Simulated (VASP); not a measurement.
**HfSeS (HfSeS monolayer): single point with PBEsol**

The system is HfSeS (HfSeS monolayer), a slab with vacuum.

```
Hf Se S
1.0
     3.70204    0.00000    0.00000
    -1.85102    3.20606    0.00000
     0.00000    0.00000   17.97250
Hf Se S
1 1 1
Direct
  0.00000 0.00000 0.49433
  0.33333 0.66667 0.58270
  0.66667 0.33333 0.41730
```

```
Program             : VASP 6.6.1
Task                : single point
Functional          : PBEsol
Potentials or basis : VASP PAW PBE potentials, release 64 (Hf_pv, Se, S)
Cutoff              : 400 eV
k mesh              : 8 × 8 × 1
Occupations         : gaussian, width 0.05 eV
Spin                : no spin polarisation
```

```json
{
  "Largest force": "0.246 eV/Å",
  "Band gap on the k mesh": "0.84 eV, indirect (least direct gap 1.60 eV)"
}
```

Forces on the atoms (eV/Å):
```
Hf   0.000  0.000 -0.246
Se   0.000  0.000  0.063
S    0.000  0.000  0.182
```

Levels at points of the mesh, in eV from the valence-band top:
| k point | band 8 | band 9 | band 10 | band 11 | band 12 | band 13 | band 14 | band 15 |
| --- | --- | --- | --- | --- | --- | --- | --- | --- |
| (0.00, 0.00, 0.00) | -2.85 | -1.12 | 0.00 | 0.00 | 1.60 | 1.60 | 2.27 | 4.67 |
| (0.50, 0.00, 0.00) | -2.67 | -2.55 | -1.53 | -1.15 | 0.84 | 3.50 | 3.54 | 5.58 |

Wall time 25 s on 1 thread of Intel(R) Xeon(R) 6975P-C (Granite Rapids) (shared host), peak memory 0.25 GiB.

Caveat: the PAW data sets were made with another functional, which shifts forces and pressure a little; spin-orbit coupling is left out, which moves the levels of the heavy elements.
